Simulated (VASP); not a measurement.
A run of VASP 6.6.1:

The input INCAR:

```
SYSTEM = SnTe3As
PREC = Accurate
ENCUT = 500
EDIFF = 1E-6
ISMEAR = 0
SIGMA = 0.1
LREAL = .FALSE.
LASPH = .TRUE.
NELM = 120
ALGO = Normal
ISIF = 2
LWAVE = .FALSE.
LCHARG = .FALSE.
GGA = PE
NBANDS = 26
GGA_COMPAT = .FALSE.
```

KPOINTS

```
Automatic mesh
0
G
  8 8 8
  0 0 0
```

File POSCAR:

```
SnTe3As
1.0
    5.6471216759      0.0000000000      0.0000000000
    0.0000000000      5.6471216759      0.0000000000
    0.0000000000      0.0000000000      5.6471216759
Sn Te As
1 3 1
Direct
    0.0000000000      0.0000000000      0.0000000000
    0.5000000000      0.0000000000      0.0000000000
    0.0000000000      0.5000000000      0.0000000000
    0.0000000000      0.0000000000      0.5000000000
    0.5000000000      0.5000000000      0.5000000000
```

Potentials or basis: VASP PAW PBE potentials, release 64 (Sn_d, Te, As).

Run with:

```bash
$ cat potpaw_PBE.64/Sn_d/POTCAR potpaw_PBE.64/Te/POTCAR potpaw_PBE.64/As/POTCAR > POTCAR
$ mpirun -np 1 vasp_std > vasp.out
```

Hardware: 1 thread of Intel Xeon 8259CL (shared host).

**Question.** Estimate the wall time of this run.

**Answer.** Run time: 6.3 min on 1 thread of Intel Xeon 8259CL, on a shared host, peak memory 0.33 GiB. Counts: scf iterations 13, k points 35.
